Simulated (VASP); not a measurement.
A run of VASP 6.6.1:

File INCAR:

```
  ALGO = Normal
  EDIFF = 1E-6
  ENCUT = 520
  GGA = PE
  ISIF = 2
  ISMEAR = -1
  LASPH = True
  LCHARG = True
  LELF = True
  LREAL = False
  LVHAR = True
  LWAVE = False
  NBANDS = 24
  NELM = 60
  PREC = Accurate
  SIGMA = 0.15
```

File KPOINTS:

```
k-points
0
Gamma
  12 12 12
```

The input POSCAR:

```
Sc2SiSe
1.0
    1.9174085886      1.1070163648      6.4728369246
   -1.9174085886      1.1070163648      6.4728369246
    0.0000000000     -2.2140327295      6.4728369246
Sc Si Se
2 1 1
Direct
    0.2458815216      0.2458815216      0.2458815216
    0.7541184784      0.7541184784      0.7541184784
    0.5000000000      0.5000000000      0.5000000000
    0.0000000000      0.0000000000      0.0000000000
```

Potentials or basis: VASP PAW PBE potentials, release 64 (Sc_sv, Si, Se).

Command:

```console
$ cat potpaw_PBE.64/Sc_sv/POTCAR potpaw_PBE.64/Si/POTCAR potpaw_PBE.64/Se/POTCAR > POTCAR
$ mpirun -np 1 vasp_std > vasp.out
```

Hardware: 1 thread of Intel(R) Xeon(R) 6975P-C (Granite Rapids), with other jobs on the host.

Question: How long does it take, and how much memory?

Answer: Wall time 9.8 min on 1 thread of Intel(R) Xeon(R) 6975P-C (Granite Rapids), on a shared host, peak memory 0.66 GiB. Counts: scf iterations 14, k points 189.
